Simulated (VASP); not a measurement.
A run of VASP 6.6.1 is set up as follows.

INCAR

```
SYSTEM = Cu16H2S
PREC = Accurate
ENCUT = 520
EDIFF = 1E-6
ISMEAR = 1
SIGMA = 0.1
LREAL = .False.
LASPH = .True.
NELM = 120
ALGO = Normal
ISIF = 2
LWAVE = .False.
LCHARG = .True.
GGA = PE
IVDW = 12
LELF = .True.
LVHAR = .True.
NBANDS = 107
GGA_COMPAT = .False.
NELMDL = -8
```

The input KPOINTS:

```
Automatic mesh
0
Gamma
  2 2 1
  0 0 0
```

The input POSCAR:

```
Cu16H2S
1.0
    5.1053109602      0.0000000000      0.0000000000
    0.0000000000      5.1053109602      0.0000000000
    0.0000000000      0.0000000000     21.9150000000
Cu S H
16 1 2
Direct
    0.2500000000      0.2500000000      0.1140771200
    0.7500000000      0.2500000000      0.1140771200
    0.2500000000      0.7500000000      0.1140771200
    0.7500000000      0.7500000000      0.1140771200
    0.0000000000      0.0000000000      0.1964407900
    0.5000000000      0.0000000000      0.1964407900
    0.0000000000      0.5000000000      0.1964407900
    0.5000000000      0.5000000000      0.1964407900
    0.2479303900      0.2480018400      0.2774733200
    0.7522919600      0.2476924800      0.2777296500
    0.2477007100      0.7522458900      0.2777506600
    0.7521942300      0.7522343000      0.2775770500
   -0.0004171100     -0.0000254200      0.3623368700
    0.5000226000      0.0006238500      0.3556833700
    0.0003610100      0.4999149100      0.3557168000
    0.5003861200      0.5003424900      0.3559072400
   -0.0004491100     -0.0100066900      0.4697059500
   -0.0047870200      0.2474501800      0.4857186000
    0.2584442500      0.9695598500      0.4836227500
```

Potentials or basis: VASP PAW PBE potentials, release 64 (Cu, S, H).

Launch:

```sh
$ cat potpaw_PBE.64/Cu/POTCAR potpaw_PBE.64/S/POTCAR potpaw_PBE.64/H/POTCAR > POTCAR
$ mpirun -np 1 vasp_std > vasp.out
```

**Question.** Estimate the dispersion energy per atom.

**Answer.** -0.368 eV.

**Question.** Estimate the band gap on the k mesh.

**Answer.** Zero (bands 92 and 93 overlap by 0.84 eV).

**Question.** Estimate the largest force.

**Answer.** 0.400 eV/Å.

Forces on the atoms (eV/Å):
```
Cu  -0.037 -0.037  0.257
Cu   0.037 -0.038  0.259
Cu  -0.038  0.037  0.260
Cu   0.038  0.038  0.264
Cu   0.004  0.001 -0.400
Cu  -0.003 -0.003 -0.317
Cu  -0.004  0.000 -0.317
Cu   0.005  0.004 -0.228
Cu  -0.029 -0.031  0.050
Cu   0.033 -0.026  0.012
Cu  -0.027  0.034  0.013
Cu   0.029  0.027  0.035
Cu  -0.009 -0.008 -0.132
Cu   0.000  0.004  0.052
Cu   0.010 -0.002  0.052
Cu  -0.026 -0.022  0.053
S    0.048  0.037  0.099
H   -0.010 -0.013 -0.006
H   -0.019 -0.003 -0.006
```

Caveat: the k points lie up to 0.62 Å⁻¹ apart, too coarse for converged energies and pressures of a metal; there is no dipole correction, which matters where the two faces differ. With open d or f shells a metallic result of PBE can be an artefact of self-interaction; +U or a hybrid may open a gap.

Run time: the PBE+D3(BJ) single point behind this (19 atoms in its input) took 14 min of wall time on one MPI rank of Intel Xeon 8481C. The host was shared, so the time is rough.
